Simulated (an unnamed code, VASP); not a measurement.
## Two plane-wave programs on Ge

File INCAR:

```
  ALGO = Fast
  EDIFF = 1E-6
  EDIFFG = -0.01
  ENCUT = 600
  GGA = PE
  IBRION = 2
  ISIF = 3
  ISMEAR = 0
  KPAR = 4
  LASPH = True
  LCHARG = False
  LREAL = False
  LWAVE = False
  NELM = 80
  NSW = 100
  PREC = Accurate
  SIGMA = 0.1
```

File KPOINTS:

```
k-points
0
Gamma
  10 10 4
```

File POSCAR:

```
Ge
1.0
    2.0455949534     -3.5719483117      0.0000000000
    2.0455949534      3.5719483117      0.0000000000
    0.0000000000      0.0000000000      8.9949186445
Ge
6
Direct
    0.0000000000      0.5000000000      0.3324938172
    0.5000000000      0.0000000000      0.6675061828
    0.5000000000      0.0000000000      0.1675061828
    0.0000000000      0.5000000000      0.8324938172
    0.0000000000      0.0000000000      0.5000000000
    0.5000000000      0.5000000000      0.0000000000
```

Input for the unnamed code:

```yaml
crystal:
  lattice:
    - [2.0455949534, -3.5719483117, 0.0]
    - [2.0455949534, 3.5719483117, 0.0]
    - [0.0, 0.0, 8.9949186445]
  atoms:
    - { symbol: Ge, position: [0.0, 0.5, 0.3324938172] }
    - { symbol: Ge, position: [0.5, 0.0, 0.6675061828] }
    - { symbol: Ge, position: [0.5, 0.0, 0.1675061828] }
    - { symbol: Ge, position: [0.0, 0.5, 0.8324938172] }
    - { symbol: Ge, position: [0.0, 0.0, 0.5] }
    - { symbol: Ge, position: [0.5, 0.5, 0.0] }
basis:
  ecutwfc: 420
kpoints:
  mp_grid: { grid: [10, 10, 4] }
hamiltonian:
  xc: pbe
scf:
  occupations: { method: gaussian, width: 0.1 }
output:
  forces: true
  stress: true
  eigenvalues: true
relax:
  adjacent_minimum: "off"
  f_tol: 0.01
  max_steps: 80
  cell: { stress_tol: 0.05 }
```

Alike in both runs: task relaxation of cell and atoms; functional PBE; k mesh 10 × 10 × 4; occupations gaussian, width 0.1 eV; no spin polarisation.

```csv
,VASP,unnamed code
version,VASP 6.6.1,unnamed code
potentials or method,"VASP PAW PBE potentials, release 64 (Ge_d)","scalar-relativistic, plane waves, PAW"
plane-wave cutoff (eV),600,420
valence electrons in the cell,84,84
```

The unnamed code gave:

```
gap on the k mesh at the Fermi level, each at its own relaxed structure (eV)  : none
relaxed volume (Å³/atom)                                                      : 21.95
relaxed length of the cell vector where the two differ most in proportion (Å) : 8.965
```

Which values does VASP return?

gap on the k mesh at the Fermi level, each at its own relaxed structure (eV): none; relaxed volume (Å³/atom): 21.95; relaxed length of the cell vector where the two differ most in proportion (Å): 8.961.

A gap of «none» marks a metal or a gap that the smearing closes.

Time and hardware:

|  | unnamed code | VASP |
| --- | --- | --- |
| wall time | 147 s | not given |
| run on | 1 thread | 4 cores (one MPI rank each) |
| processor | Arm Neoverse V1 | virtual AMD Turin |
| launch command | `dft run input.yaml --threads 1 --pin off --max-ram 2560MiB --backend cpu --events-out ev --progress --plain --runs-dir out` | `mpirun -np 4 vasp_std > vasp.out` |

Each time is that of a single run on a host shared with other jobs, which can slow it. The unnamed code's time covers its whole relaxation, of 4 steps. The unnamed code was a development build. These times show the scale of the cost.
